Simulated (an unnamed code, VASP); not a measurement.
**One calculation of Sr2RePdO6, two programs**

```
Re Pd O Sr
1.0
     0.00000    5.59958    0.00000
     5.59958    0.00000    0.00000
     2.79979    2.79979   -3.99777
Re Pd O Sr
1 1 6 2
Direct
  0.50000 0.50000 0.00000
  0.00000 0.00000 0.00000
  0.22770 0.28610 0.00000
  0.28610 0.77230 0.00000
  0.77230 0.71390 0.00000
  0.71390 0.22770 0.00000
  0.25710 0.25710 0.48580
  0.74290 0.74290 0.51420
  0.75000 0.25000 0.50000
  0.25000 0.75000 0.50000
```

Alike in both runs: task single point; functional PBE; k mesh 5 × 5 × 5; no spin polarisation.

```csv
,VASP,unnamed code
version,VASP 6.6.1,unnamed code
potentials or method,"VASP PAW PBE potentials, release 64 (Re_sv_GW, Pd_sv_GW, O, Sr_sv)",PAW plane waves
plane-wave cutoff (eV),700,420
occupations,"fermi-dirac, width 0.1 eV",fermi-dirac
valence electrons in the cell,89,89
```

|  | VASP | unnamed code | unnamed code less VASP |
| --- | --- | --- | --- |
| gap on the k mesh at the Fermi level (eV) | none | none | - |
| pressure (GPa) | 8.6 | 8.4 | -0.18 |
| traceless stress, the component that is largest in VASP (GPa) | 0.08 | 0.06 | -0.019 |
| rms of the force components (eV/Å) | 0.656 | 0.676 | +0.0197 |

Atom by atom the forces differ by 0.020 eV/Å (rms over components). A gap of «none» marks a metal or a gap that the smearing closes.

Neither program's run includes spin-orbit coupling.
